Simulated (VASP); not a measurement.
A run of VASP 6.6.1 is set up as follows.

INCAR

```
PREC     = Accurate       # precision mode
ENCUT    = 520            # plane-wave cutoff, eV
EDIFF    = 1E-6           # SCF threshold, eV
ISMEAR   = 0              # smearing method
SIGMA    = 0.1            # smearing width, eV
LREAL    = F              # projectors in reciprocal space
LASPH    = T              # aspherical terms in the spheres
NELM     = 100            # most SCF steps
ALGO     = Normal         # electronic algorithm
ISIF     = 2              # what is computed and relaxed
LWAVE    = F              # write WAVECAR
LCHARG   = F              # write CHGCAR
GGA      = PE             # functional
NBANDS   = 48             # bands
```

File KPOINTS:

```
regular mesh
0
Gamma
  4 4 4
```

POSCAR

```
Bi4Se3
1.0
    6.1206108884      0.0000000000      0.0000000000
    0.0000000000      6.1206108884      0.0000000000
    0.0000000000      0.0000000000      6.1206108884
Bi Se
4 3
Direct
    0.5000000000      0.0000000000      0.0000000000
    0.0000000000      0.5000000000      0.0000000000
    0.0000000000      0.0000000000      0.5000000000
    0.0000000000      0.0000000000      0.0000000000
    0.0000000000      0.5000000000      0.5000000000
    0.5000000000      0.0000000000      0.5000000000
    0.5000000000      0.5000000000      0.0000000000
```

Potentials or basis: VASP PAW PBE potentials, release 64 (Bi_d, Se).

Run with:

```sh
$ cat potpaw_PBE.64/Bi_d/POTCAR potpaw_PBE.64/Se/POTCAR > POTCAR
$ mpirun -np 1 vasp_std > vasp.out
```

Q: Predict the pressure.

A: -0.1 GPa.

Q: Predict the band gap on the k mesh.

A: Zero (band 39 reaches 4.23 eV, above the bottom of band 40 at 4.22 eV).

Caveat: spin-orbit coupling is left out, which moves the levels of the heavy elements.

Time and hardware: the PBE single point behind this (7 atoms in its input) took 98 s of wall time on one MPI rank of Intel Xeon Platinum 8259CL (Skylake/Cascade Lake). The host was shared with other jobs.
